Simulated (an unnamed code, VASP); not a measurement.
Two plane-wave programs on SrRh6

Contents of INCAR:

```
PREC = Accurate
ENCUT = 600
EDIFF = 1E-7
ISMEAR = 0
SIGMA = 0.1
LREAL = False
LASPH = True
NELM = 60
ALGO = Normal
ISIF = 3
LWAVE = False
LCHARG = False
GGA = PE
IBRION = 2
NSW = 90
EDIFFG = -0.04
```

Contents of KPOINTS:

```
regular mesh
0
Gamma
  4 4 4
```

The input POSCAR:

```
SrRh6
1.0
    4.6842217400      0.0000000000      0.0000000000
    0.0000000000      4.6842217400      0.0000000000
    0.0000000000      0.0000000000      4.6842217400
Sr Rh
1 6
Direct
    0.0000000000      0.0000000000      0.0000000000
    0.5000000000      0.5000000000      0.2070000000
    0.5000000000      0.5000000000      0.7930000000
    0.2070000000      0.5000000000      0.5000000000
    0.7930000000      0.5000000000      0.5000000000
    0.5000000000      0.2070000000      0.5000000000
    0.5000000000      0.7930000000      0.5000000000
```

Input for the unnamed code:

```yaml
crystal:
  lattice:
    - [4.68422174, 0.0, 0.0]
    - [0.0, 4.68422174, 0.0]
    - [0.0, 0.0, 4.68422174]
  atoms:
    - { symbol: Sr, position: [0.0, 0.0, 0.0] }
    - { symbol: Rh, position: [0.5, 0.5, 0.207] }
    - { symbol: Rh, position: [0.5, 0.5, 0.793] }
    - { symbol: Rh, position: [0.207, 0.5, 0.5] }
    - { symbol: Rh, position: [0.793, 0.5, 0.5] }
    - { symbol: Rh, position: [0.5, 0.207, 0.5] }
    - { symbol: Rh, position: [0.5, 0.793, 0.5] }
basis:
  ecutwfc: 420
kpoints:
  mp_grid: { grid: [4, 4, 4] }
hamiltonian:
  xc: pbe
scf:
  occupations: { method: gaussian, width: 0.1 }
  lower_state_search: "off"
output:
  forces: true
  stress: true
  eigenvalues: true
relax:
  adjacent_minimum: "off"
  f_tol: 0.04
  max_steps: 70
  cell: { stress_tol: 0.4 }
```

Change from the starting cell: species swapped into the PrB6 type (Pm-3m, No. 221).

Alike in both runs: task relaxation of cell and atoms; functional PBE; k mesh 4 × 4 × 4; occupations gaussian, width 0.1 eV; no spin polarisation.

```csv
,VASP,unnamed code
version,VASP 6.6.1,unnamed code
potentials or method,"VASP PAW PBE potentials, release 64 (Sr_sv, Rh_pv), cutoff 600 eV","scalar-relativistic, plane waves, PAW"
valence electrons in the cell,100,112
```

|  | VASP | unnamed code | unnamed code less VASP |
| --- | --- | --- | --- |
| gap on the k mesh at the Fermi level, each at its own relaxed structure (eV) | none | none | - |
| relaxed volume (Å³/atom) | 28.20 | 28.40 | +0.201 |
| relaxed cell length with the largest relative difference (Å) | 5.822 | 5.836 | +0.0138 |

A gap of «none» marks a metal or a gap that the smearing closes. VASP's potentials hold 100 valence electrons a cell and the unnamed code's 112, so a difference there can come from the potentials and not from the codes.

Noted on VASP's run: the volume moved by over 15 %.

Time and hardware:

|  | unnamed code | VASP |
| --- | --- | --- |
| wall time | 151 s | not given |
| run on | 1 thread | 1 core |
| processor | Arm Neoverse N1 | Intel Xeon 6975P-C (Granite Rapids) |
| launch command | `dft run input.yaml --threads 1 --pin off --max-ram 2048MiB --backend cpu --events-out ev --progress --plain --runs-dir out` | `mpirun -np 1 vasp_std > vasp.out` |

Each time is that of a single run on a shared host, so it is rough. The unnamed code's time covers its whole relaxation, of 13 steps. The unnamed code was a development build. These times show the scale of the cost.
